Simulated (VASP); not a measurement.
# WCl4 (C2/m) in VASP: single point with LDA

Aim: the single point of WCl4 with LDA.

Everything below comes from runs of VASP 6.6.1. Logs are shortened: lines on timing, memory, paths and dates and some standing lists are left out, and cuts for length are marked.

### 1 The cell of the first run

It takes space group C2/m (No. 12, monoclinic). The conventional cell has a = 11.333 Å, b = 6.348 Å, c = 7.935 Å, α = 90.00°, β = 131.67°, γ = 90.00°. Within 3.0 Å of W (site symmetry 2) lie 6 Cl at 2.28 to 2.46 Å and 1 W at 2.64 Å. Cl (site symmetry m) has 2 W at 2.46 Å and 7 Cl at 3.19 to 3.25 Å within 3.3 Å. Cl (site symmetry m) has 2 W at 2.33 Å and 2 Cl at 3.19 Å within 3.2 Å. Within 3.1 Å of Cl (site symmetry 1) lie 1 W at 2.28 Å and 1 Cl at 3.02 Å.

### 2 Single point, LDA

Contents of INCAR:

```
ALGO = Normal ; EDIFF = 1E-6
ENCUT = 500 ; GGA_COMPAT = False
ISIF = 2 ; ISMEAR = 0
LASPH = True ; LCHARG = False
LREAL = False ; LWAVE = False
NBANDS = 53 ; NELM = 120
PREC = Accurate ; SIGMA = 0.1
```

Contents of KPOINTS:

```
k-points
0
Gamma
  8 8 6
```

Contents of POSCAR:

```
WCl4
1.0
    5.6655372727     -3.1741189850     -0.1139695375
    5.6655372727      3.1741189850     -0.1139695375
   -5.1556198108      0.0000000000      6.0321339029
W Cl
2 8
Direct
    0.7924517173      0.2075482827      0.0000000000
    0.2075482827      0.7924517173      0.0000000000
    0.3105231185      0.3105231185      0.8423719486
    0.7736810345      0.7736810345      0.8117313071
    0.7319969925      0.2077657493      0.6875254226
    0.2077657493      0.7319969925      0.6875254226
    0.7922342507      0.2680030075      0.3124745774
    0.2680030075      0.7922342507      0.3124745774
    0.2263189655      0.2263189655      0.1882686929
    0.6894768815      0.6894768815      0.1576280514
```

Potentials or basis: VASP PAW LDA potentials, release 64 (W_sv, Cl).

Run with:

```sh
> cat potpaw_LDA.64/W_sv/POTCAR potpaw_LDA.64/Cl/POTCAR > POTCAR
> mpirun -np 1 vasp_std > vasp.out
```

OUTCAR:

```text
EDIFF = 1E-6
   ENCUT = 500
   ISIF = 2
   ISMEAR = 0
   LASPH = True
   LREAL = False
   NELM = 120
   PREC = Accurate

 ion  position               nearest neighbor table
   1  0.792  0.208  0.000-   5 2.28   7 2.28   4 2.33   9 2.33   3 2.46  10 2.46   2 2.64
   2  0.208  0.792  0.000-   6 2.28   8 2.28   4 2.33   9 2.33   3 2.46  10 2.46   1 2.64
   3  0.311  0.311  0.842-   1 2.46   2 2.46
   4  0.774  0.774  0.812-   1 2.33   2 2.33
   5  0.732  0.208  0.688-   1 2.28
   6  0.208  0.732  0.688-   2 2.28
   7  0.792  0.268  0.312-   1 2.28
   8  0.268  0.792  0.312-   2 2.28
   9  0.226  0.226  0.188-   1 2.33   2 2.33
  10  0.689  0.689  0.158-   1 2.46   2 2.46

  LATTYP: Found a base centered monoclinic cell.
 ALAT       =    11.3333669567
 B/A-ratio  =     0.5601369826
 C/A-ratio  =     0.7001607162
 COS(beta)  =    -0.6648743501

  Lattice vectors:

 A1 = (   5.6655372727,  -3.1741189850,  -0.1139695375)
 A2 = (   5.6655372727,   3.1741189850,  -0.1139695375)
 A3 = (  -5.1556198108,   0.0000000000,   6.0321339029)

Analysis of symmetry for initial positions (statically):
=====================================================================
 Subroutine PRICEL returns:
 Original cell was already a primitive cell.

 Routine SETGRP: Setting up the symmetry group for a
 base centered monoclinic supercell.

 Subroutine GETGRP returns: Found  4 space group operations
 (whereof  4 operations were pure point group operations)
 out of a pool of  4 trial point group operations.

The static configuration has the point symmetry C_2h.

Analysis of symmetry for dynamics (positions and initial velocities):
=====================================================================
 Subroutine PRICEL returns:
 Original cell was already a primitive cell.

 Routine SETGRP: Setting up the symmetry group for a
 base centered monoclinic supercell.

 Subroutine GETGRP returns: Found  4 space group operations
 (whereof  4 operations were pure point group operations)
 out of a pool of  4 trial point group operations.

The dynamic configuration has the point symmetry C_2h.

 Subroutine INISYM returns: Found  4 space group operations
 (whereof  4 operations are pure point group operations),
 and found     1 'primitive' translations

----------------------------------------------------------------------------------------

[... 109 lines left out ...]
   LREAL  =      F    real-space projection
   EDIFFG = 0.1E-04   stopping-criterion for IOM
   NSW    =      0    number of steps for IOM
   IBRION =     -1    ionic relax: 0-MD 1-quasi-New 2-CG
   NFREE  =      0    steps in history (QN), initial steepest desc. (CG)
   ISIF   =      2    stress and relaxation
   ISYM   =      2    0-nonsym 1-usesym 2-fastsym
   POTIM  = 0.5000    time-step for ionic-motion
   TEBEG  =    0.0;   TEEND  =   0.0 temperature during run
   PSTRESS=    0.0 pullay stress
   NELECT =      84.0000    total number of electrons
   NUPDOWN=      -1.0000    fix difference up-down
   EMIN   =  10.00;   EMAX   =-10.00  energy-range for DOS
   EFERMI =   0.00;   METHOD = LEGACY
   ISMEAR =     0;   SIGMA  =   0.10  broadening in eV -4-tet -1-fermi 0-gaus
   EFERMI_NEDOS =   21; number of points for ismear=-14 and -15
   IALGO  =     38    algorithm
   IMIX   =      4    mixing-type and parameters
     AMIX     =   0.40;   BMIX     =  1.00
     AMIX_MAG =   1.60;   BMIX_MAG =  1.00
  volume/ion in A,a.u.               =      21.32       143.89
  Fermi-wavevector in a.u.,A,eV,Ry     =   1.200117  2.267892 19.596198  1.440280
  Thomas-Fermi vector in A             =   2.335961
   LORBIT       =      0    0 simple, 1 ext, 2 COOP (PROOUT), +10 PAW based schemes
   GGA     = CA    functional components
   LHFCALC =     F    Hartree Fock is set to
   AEXX    =    0.0000 exact exchange contribution
   IVDW    =     0    specifies the selected vdW correction
   LEPSILON=     F    determine dielectric tensor
   LRPA    =     F    only Hartree local field effects (RPA)
 non-spin polarized calculation
 Gauss-broadening in eV      SIGMA  =   0.10
  energy-cutoff  :      500.00
  volume of cell :      213.22
 maximum number of plane-waves:      5446
   NGX = 23   NGY = 23   NGZ = 29

 number of electron      84.0000001 magnetization

 Free energy of the ion-electron system (eV)
  ---------------------------------------------------
  ext. energy  EPLUGINS =         0.00000000
  ---------------------------------------------------
  free energy    TOTEN  =       -55.13111032 eV

  energy without entropy =      -55.11746050  energy(sigma->0) =      -55.12428541

 E-fermi :   4.1935     XC(G=0): -10.0413

 val. band max:        4.1844716221   @ k =   0.3750   0.3750   0.1667
 cond. band min:       4.2197271767   @ k =   0.5000   0.3750  -0.0000
 fundamental gap:      0.0352555547
 Fermi energy:         4.1934752819

 k-point     1 :       0.0000    0.0000    0.0000
  band No.  band energies     occupation
      1     -70.7275      2.00000
      2     -70.6791      2.00000
      3     -35.4939      2.00000
      4     -35.3925      2.00000
      5     -35.2620      2.00000
      6     -35.2467      2.00000
[... 1333 lines left out ...]
     52      10.5945      0.00000
     53      10.8198      0.00000

 [... further k-points ...]
[... 5 lines left out ...]
  --------------------------------------------------------------------------------------
  -------------------------------------------------------------------------------------
  Total        0.2317594      0.2824626      0.2312031      0.0000000      0.0000000     -0.0064955
  in kB        1.7414645      2.1224533      1.7372837      0.0000000      0.0000000     -0.0488077
  external PRESSURE =       1.8670672 kB  Pullay stress =       0.0000000 kB

 VOLUME and BASIS-vectors are now :
 -----------------------------------------------------------------------------
  energy-cutoff  :      500.00
  volume of cell :      213.22
      direct lattice vectors                 reciprocal lattice vectors
     5.665537273 -3.174118985 -0.113969537     0.089796780 -0.157524026  0.076748638
     5.665537273  3.174118985 -0.113969537     0.089796780  0.157524026  0.076748638
    -5.155619811  0.000000000  6.032133903     0.003393193  0.000000000  0.168678950

 POSITION                                       TOTAL-FORCE (eV/Angst)
 -----------------------------------------------------------------------------------
      5.66554     -1.85655     -0.11397        -0.000000      0.047877     -0.000000
      5.66554      1.85655     -0.11397        -0.000000     -0.047877     -0.000000
     -0.82439      0.00000      5.01052        -0.031955      0.000000     -0.022998
      4.58166      0.00000      4.72012        -0.047810      0.000000     -0.034848
      1.77964     -1.66397      4.04014         0.023154      0.003318     -0.033502
      1.77964      1.66397      4.04014         0.023154     -0.003318     -0.033502
      4.39581     -1.66397      1.76405        -0.023154      0.003318      0.033502
      4.39581      1.66397      1.76405        -0.023154     -0.003318      0.033502
      1.59380      0.00000      1.08408         0.047810      0.000000      0.034848
      6.99984      0.00000      0.79367         0.031955      0.000000      0.022998
 -----------------------------------------------------------------------------------
    total drift:                               -0.000000      0.000000      0.000000

  FREE ENERGIE OF THE ION-ELECTRON SYSTEM (eV)
  ---------------------------------------------------
  free  energy   TOTEN  =       -55.1311103239 eV

  energy  without entropy=      -55.1174604952  energy(sigma->0) =      -55.12428541
```

stdout:

```text
POSCAR found type information on POSCAR W Cl
 POSCAR found :  2 types and      10 ions
 scaLAPACK will be used
 LDA part: xc-table for (Slater(with rela. corr.)+CA(PZ))
 , standard interpolation
 POSCAR, INCAR and KPOINTS ok, starting setup
 FFT: planning ... GRIDC
 FFT: planning ... GRID_SOFT
 FFT: planning ... GRID
 WAVECAR not read
 entering main loop
```

Wall time 38 min (1 thread of Intel Xeon 8259CL, shared host); peak memory 0.9 GiB.

What came out:

* Free energy: -55.1311 eV
* Pressure: 0.2 GPa
* Largest force: 0.059 eV/Å
* Band gap on the k mesh: zero (bands 42 and 43 overlap by 0.03 eV)

Forces on the atoms (eV/Å):
```
W    0.000  0.048  0.000
W    0.000 -0.048  0.000
Cl  -0.032  0.000 -0.023
Cl  -0.048  0.000 -0.035
Cl   0.023  0.003 -0.034
Cl   0.023 -0.003 -0.034
Cl  -0.023  0.003  0.034
Cl  -0.023 -0.003  0.034
Cl   0.048  0.000  0.035
Cl   0.032  0.000  0.023
```

Caveat: spin-orbit coupling is left out, which moves the levels of the heavy elements.

The gap in the log of VASP goes by the Fermi energy; the results here count the filled bands.